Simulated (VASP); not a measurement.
Here is a VASP 6.6.1 calculation.

INCAR

```
SYSTEM = AcC
PREC = Accurate
ENCUT = 600
EDIFF = 1E-6
ISMEAR = 0
SIGMA = 0.1
LREAL = .FALSE.
LASPH = .TRUE.
NELM = 200
ALGO = Normal
ISIF = 2
LWAVE = .FALSE.
LCHARG = .TRUE.
GGA = PE
LELF = .TRUE.
LVHAR = .TRUE.
NBANDS = 14
GGA_COMPAT = .FALSE.
LMAXMIX = 6
```

Contents of KPOINTS:

```
regular mesh
0
G
  6 6 6
  0 0 0
```

POSCAR

```
AcC
1.0
    0.0000000000      3.0129556806      3.0129556806
    3.0129556806      0.0000000000      3.0129556806
    3.0129556806      3.0129556806      0.0000000000
Ac C
1 1
Direct
    0.0000000000      0.0000000000      0.0000000000
    0.2500000000      0.2500000000      0.2500000000
```

Potentials or basis: VASP PAW PBE potentials, release 64 (Ac, C).

Command:

```bash
$ cat potpaw_PBE.64/Ac/POTCAR potpaw_PBE.64/C/POTCAR > POTCAR
$ mpirun -np 1 vasp_std > vasp.out
```

Q: Predict the pressure.

A: -0.1 GPa.

Q: Estimate the band gap on the k mesh.

A: Zero (an odd number of electrons rules out a gap without spin polarisation).

Caveat: spin-orbit coupling is left out, which moves the levels of the heavy elements; an odd number of electrons without spin polarisation forces a metal; a magnetic or distorted state may lie lower.

Run time: the PBE single point behind this (2 atoms in its input) took 12 s (wall time) on one MPI rank of Intel Xeon 6975P-C (Granite Rapids). The host was shared, so the time is rough.
